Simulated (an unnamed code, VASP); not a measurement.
# One calculation of Sc3PN2, two programs

INCAR

```
PREC = Accurate ; ENCUT = 520
EDIFF = 1E-7 ; ISMEAR = 0
SIGMA = 0.1 ; LREAL = F
LASPH = T ; NELM = 80
ALGO = Normal ; ISIF = 2
LWAVE = F ; LCHARG = F
GGA = PE ; NBANDS = 33
```

The input KPOINTS:

```
regular mesh
0
Gamma
  6 6 4
```

Contents of POSCAR:

```
Sc3PN2
1.0
    5.3152153500      0.0000000000      0.0000000000
   -2.6576076800      4.6031115200      0.0000000000
    0.0000000000      0.0000000000      4.0401717800
Sc P N
3 1 2
Direct
    0.5000000000      0.5000000000      0.5000000000
    0.5000000000      0.0000000000      0.5000000000
    0.0000000000      0.5000000000      0.5000000000
    0.0000000000      0.0000000000      0.0000000000
    0.6666666700      0.3333333300      0.0000000000
    0.3333333300      0.6666666700      0.0000000000
```

Input for the unnamed code:

```yaml
crystal:
  lattice:
    - [5.31521535, 0.0, 0.0]
    - [-2.65760768, 4.60311152, 0.0]
    - [0.0, 0.0, 4.04017178]
  atoms:
    - { symbol: Sc, position: [0.5, 0.5, 0.5] }
    - { symbol: Sc, position: [0.5, 0.0, 0.5] }
    - { symbol: Sc, position: [0.0, 0.5, 0.5] }
    - { symbol: P, position: [0.0, 0.0, 0.0] }
    - { symbol: "N", position: [0.66666667, 0.33333333, 0.0] }
    - { symbol: "N", position: [0.33333333, 0.66666667, 0.0] }
basis:
  ecutwfc: 420
kpoints:
  mp_grid: { grid: [6, 6, 4] }
hamiltonian:
  xc: pbe
scf:
  occupations: { method: gaussian, width: 0.1 }
  lower_state_search: "off"
output:
  forces: true
  stress: true
  eigenvalues: true
```

Change from the starting cell: species swapped into the EuAl2Ag3 type (P6/mmm, No. 191).

Alike in both runs: task single point; functional PBE; k mesh 6 × 6 × 4; occupations gaussian, width 0.1 eV; no spin polarisation.

|  | VASP | unnamed code |
| --- | --- | --- |
| version | VASP 6.6.1 | unnamed code |
| potentials or method | VASP PAW PBE potentials, release 64 (Sc_sv, P, N) | scalar-relativistic, plane waves, PAW |
| plane-wave cutoff (eV) | 520 | 420 |
| valence electrons in the cell | 48 | 48 |

VASP gave:

```
gap on the k mesh at the Fermi level (eV)                     : none
pressure (GPa)                                                : -12.2
traceless stress, the component that is largest in VASP (GPa) : -43.07
```

Q: Which values does the unnamed code return?

A: gap on the k mesh at the Fermi level (eV): none; pressure (GPa): -12.4; traceless stress, the component that is largest in VASP (GPa): -43.12.

A gap of «none» marks a metal or a gap that the smearing closes.

The k mesh is coarse, so the values compare programs but aren't converged.

Run times:

- unnamed code: 3.8 s of wall time on 1 thread of an Intel Xeon at 2.7 GHz, started by `dft run input.yaml --threads 1 --pin off --max-ram 2560MiB --backend cpu --events-out ev --progress --plain --runs-dir out`.

Each run was timed once on a shared host, so it is rough. A run may also have computed things that aren't shown. The unnamed code was a development build.
